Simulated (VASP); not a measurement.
Write the native input for VASP 6.6.1 that does the following.

- Task: relaxation of cell and atoms
- Functional: PBE
- Potentials or basis: VASP PAW PBE potentials, release 64 (V_sv, Si, N)
- Cutoff: 600 eV
- k mesh: 6 × 6 × 6
- Occupations: gaussian, width 0.1 eV
- Spin: no spin polarisation
- Dipole correction: no
- Further INCAR settings: ALGO = Normal; EDIFF = 1e-06; IBRION = 2; EDIFFG = -0.04; NSW = 90; ISIF = 3

The structure of V2SiN2 lies in POSCAR:

```
V2SiN2
1.0
    1.9518243972     -5.5547694194      0.0000000000
    1.9518243972      5.5547694194      0.0000000000
    0.0000000000      0.0000000000      2.8154385544
V Si N
2 1 2
Direct
    0.6705727600      0.3294272400      0.0000000000
    0.3294272400      0.6705727600      0.0000000000
    0.0000000000      0.0000000000      0.0000000000
    0.8362818464      0.1637181536      0.0000000000
    0.1637181536      0.8362818464      0.0000000000
```

The cell was generated, and may not be a known phase.

The input as run:

INCAR

```
PREC = Accurate
ENCUT = 600
EDIFF = 1E-6
ISMEAR = 0
SIGMA = 0.1
LREAL = F
LASPH = T
NELM = 100
ALGO = Normal
ISIF = 3
LWAVE = F
LCHARG = F
GGA = PE
IBRION = 2
NSW = 90
EDIFFG = -0.04
```

KPOINTS

```
Automatic mesh
0
Gamma
  6 6 6
```

Potentials or basis: VASP PAW PBE potentials, release 64 (V_sv, Si, N).

Command:

```bash
$ cat potpaw_PBE.64/V_sv/POTCAR potpaw_PBE.64/Si/POTCAR potpaw_PBE.64/N/POTCAR > POTCAR
$ mpirun -np 1 vasp_std > vasp.out
```

Results of the run:

* Relaxed volume: 12.18 Å³/atom
* Relaxed cell: a = 5.915 Å, b = 5.915 Å, c = 2.801 Å, α = 90.00°, β = 90.00°, γ = 141.57°
* Space group after relaxing (to 0.1 Å): Cmmm (No. 65)
* Energy gained by relaxing: 0.9 meV/atom
* Ionic steps: 5
* Pressure after relaxing: 0.0 GPa
* Largest force after relaxing: 0.028 eV/Å
* Band gap on the k mesh: zero (bands 20 and 21 overlap by 0.52 eV)

Caveat: the k points lie up to 0.37 Å⁻¹ apart in the final cell, too coarse for converged energies and pressures of a metal; the run has no spin polarisation.

Run time: 3.1 min on 1 thread of Intel(R) Xeon(R) 6975P-C (Granite Rapids), with other jobs on the host, peak memory 0.29 GiB.
